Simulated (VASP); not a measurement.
# KC in VASP: further runs, part 2 of 2

VASP 6.6.1. The steps go on from the part before.

## (4) Relaxation of cell and atoms, PBE

INCAR

```
ALGO     = Normal         # electronic algorithm
EDIFF    = 1E-7           # SCF threshold, eV
EDIFFG   = -0.08          # ionic threshold
ENCUT    = 600            # plane-wave cutoff, eV
GGA      = PE             # functional
GGA_COMPAT= False        
IBRION   = 2              # ionic algorithm
ISIF     = 3              # what is computed and relaxed
ISMEAR   = 0              # smearing method
LASPH    = True           # aspherical terms in the spheres
LCHARG   = False          # write CHGCAR
LREAL    = False          # projectors in reciprocal space
LWAVE    = False          # write WAVECAR
NELM     = 120            # most SCF steps
NELMIN   = 4            
NSW      = 36             # ionic steps
PREC     = Accurate       # precision mode
SIGMA    = 0.2            # smearing width, eV
```

KPOINTS

```
k-points
0
Gamma
  6 6 4
```

POSCAR

```
KC
1.0
    3.4949522200      0.0000000000      0.0000000000
    0.0000000000      3.4949522200      0.0000000000
    0.0000000000      0.0000000000      4.5946440900
K C
1 1
Direct
    0.0000000000      0.0000000000      0.0000000000
    0.0000000000      0.0000000000      0.5000000000
```

Potentials or basis: VASP PAW PBE potentials, release 64 (K_sv, C).

Command:

```
> cat potpaw_PBE.64/K_sv/POTCAR potpaw_PBE.64/C/POTCAR > POTCAR
> mpirun -np 1 vasp_std > vasp.out
```

OUTCAR:

```text
EDIFF = 1E-7
   EDIFFG = -0.08
   ENCUT = 600
   GGA = PE
   IBRION = 2
   ISIF = 3
   ISMEAR = 0
   LASPH = True
   LREAL = False
   NELM = 120
   NELMIN = 4
   NSW = 36
   PREC = Accurate

 ion  position               nearest neighbor table
   1  0.000  0.000  0.000-   2 2.30   2 2.30
   2  0.000  0.000  0.500-   1 2.30   1 2.30

  LATTYP: Found a simple tetragonal cell.
 ALAT       =     3.4949522200
 C/A-ratio  =     1.3146514747

  Lattice vectors:

 A1 = (   3.4949522200,   0.0000000000,   0.0000000000)
 A2 = (   0.0000000000,   3.4949522200,   0.0000000000)
 A3 = (   0.0000000000,   0.0000000000,   4.5946440900)

Analysis of symmetry for initial positions (statically):
=====================================================================
[... 600 lines left out ...]

[... ionic steps 4 to 8 ...]

--------------------------------------- Ionic step        9  -------------------------------------------

 number of electron      13.0000000 magnetization

------------------------ aborting loop because EDIFF is reached ----------------------------------------
[... 67 lines left out ...]
--------------------------------------- Ionic step       11  -------------------------------------------

 number of electron      13.0000001 magnetization

 Free energy of the ion-electron system (eV)
  ---------------------------------------------------
  ext. energy  EPLUGINS =         0.00000000
  ---------------------------------------------------
  free energy    TOTEN  =        -4.06078369 eV

  energy without entropy =       -4.01847388  energy(sigma->0) =       -4.03962879

 E-fermi :   0.9620     XC(G=0):  -8.1131

 val. band max:        0.9410225023   @ k =   0.5000   0.3333   0.5000
 cond. band min:       1.0159393362   @ k =   0.3333   0.3333   0.0000
 fundamental gap:      0.0749168339
 Fermi energy:         0.9619825658

 k-point     1 :       0.0000    0.0000    0.0000
  band No.  band energies     occupation
      1     -30.9055      2.00000
      2     -14.1844      2.00000
      3     -13.8173      2.00000
      4     -13.8173      2.00000
      5      -8.1921      2.00000
      6       0.6101      1.98716
      7       1.5185      0.00008
      8       3.1318      0.00000
      9       3.1318      0.00000
     10       4.4915      0.00000
[... 328 lines left out ...]
  FREE ENERGIE OF THE ION-ELECTRON SYSTEM (eV)
  ---------------------------------------------------
  free  energy   TOTEN  =        -4.0607836913 eV

  energy  without entropy=       -4.0184738812  energy(sigma->0) =       -4.03962879

 reached required accuracy - stopping structural energy minimisation
```

OSZICAR:

```text
N       E                     dE             d eps       ncg     rms          rms(c)
DAV:   1     0.795746860771E+02    0.79575E+02   -0.62803E+03   600   0.124E+03
DAV:   2     0.701214136105E+00   -0.78873E+02   -0.75708E+02   734   0.274E+02
DAV:   3    -0.405997255157E+01   -0.47612E+01   -0.46133E+01   834   0.573E+01
[... 124 lines left out ...]
DAV:   4    -0.406077622193E+01    0.12742E-03   -0.10707E-03   930   0.187E-01    0.733E-02
DAV:   5    -0.406078268751E+01   -0.64656E-05   -0.15790E-04  1070   0.860E-02    0.190E-02
DAV:   6    -0.406078469354E+01   -0.20060E-05   -0.98312E-06  1058   0.280E-02    0.588E-03
DAV:   7    -0.406078370610E+01    0.98744E-06   -0.60770E-07   654   0.655E-03    0.629E-04
DAV:   8    -0.406078369127E+01    0.14829E-07   -0.39078E-08   332   0.187E-03
  11 F= -.40607837E+01 E0= -.40396288E+01  d E =-.108740E-02
```

CONTCAR:

```text
KC
   1.00000000000000
     3.0619593627613049    0.0000000000000000   -0.0000000000000000
    -0.0000000000000000    3.0619593627613049   -0.0000000000000000
     0.0000000000000000    0.0000000000000000    5.1959943803155655
  K               C
     1     1
Direct
     0.0000000000000000    1.0000000000000000    1.0000000000000000
     0.0000000000000000    0.0000000000000000    0.5000000000000000

  0.00000000E+00  0.00000000E+00  0.00000000E+00
  0.00000000E+00  0.00000000E+00  0.00000000E+00
```

Wall time 2.4 min (1 thread of Intel Xeon 8481C, shared host); peak memory 0.2 GiB.

What came out:

```yaml
Free_energy: -4.0608 eV
Relaxed_volume: 24.36 Å³/atom
Relaxed_cell: a = 3.062 Å, b = 3.062 Å, c = 5.196 Å, α = 90.00°, β = 90.00°, γ = 90.00°
Space_group_after_relaxing_to_0.1_Å: P4/mmm (No. 123)
Energy_gained_by_relaxing: 232.5 meV/atom
Ionic_steps: 11
Pressure_after_relaxing: 0.0 GPa
Band_gap_on_the_k_mesh: zero (an odd number of electrons rules out a gap without spin polarisation)
```

Step by step:
```tsv
step	energy change (eV)	largest force (eV/Å)	pressure (GPa)	volume (Å³)
1	0.0000	0.0000	3.97	56.12
2	-0.3879	0.0000	-0.80	61.54
3	-0.3896	0.0000	-1.02	61.90
4	-0.3896	0.0000	-1.08	62.01
5	-0.4042	0.0000	-1.06	60.28
6	-0.4412	0.0000	-0.89	55.25
7	-0.4548	0.0000	0.28	45.87
8	-0.4631	0.0000	-0.44	50.06
9	-0.4639	0.0000	-0.32	49.16
10	-0.4636	0.0000	0.33	48.20
11	-0.4650	0.0000	-0.03	48.72
```

Final structure:
```
K C
1.0
     3.06196    0.00000    0.00000
     0.00000    3.06196    0.00000
     0.00000    0.00000    5.19599
K C
1 1
Direct
  0.00000 0.00000 0.00000
  0.00000 0.00000 0.50000
```

Caveat: an odd number of electrons without spin polarisation forces a metal; a magnetic or distorted state may lie lower.

## (5) The runs side by side

```csv
task,cell,k mesh,gap on the mesh (eV),pressure (GPa),relaxed volume (Å³/atom)
single point,"a = 4.088, b = 4.088, c = 8.890 Å, 8 atoms, atomic positions A",3 × 3 × 2,none,0.7,-
relaxation of cell and atoms,"relaxed from a = 3.462, b = 3.462, c = 4.040 Å, 2 atoms, atomic positions B",6 × 6 × 5,none,0.2,20.45
relaxation of cell and atoms,"relaxed from a = 3.495, b = 3.495, c = 4.595 Å, 2 atoms, atomic positions C",6 × 6 × 4,none,0.0,24.36
```

Alike in all rows: level PBE; potentials or basis VASP PAW PBE potentials, release 64 (K_sv, C); no spin polarisation; cutoff (eV) 600; smearing gaussian 0.2 eV.

Caveats: some runs use coarse meshes; an odd number of electrons without spin polarisation forces a metal (at least some runs); a magnetic or distorted state may lie lower (at least some runs); the volume moved by over 15 % at a fixed basis, so the end points are rough (at least some runs).

Total energies depend on the potentials used, so only differences within one code and one set of settings carry meaning.

The gap in the log of VASP goes by the Fermi energy; the results here count the filled bands.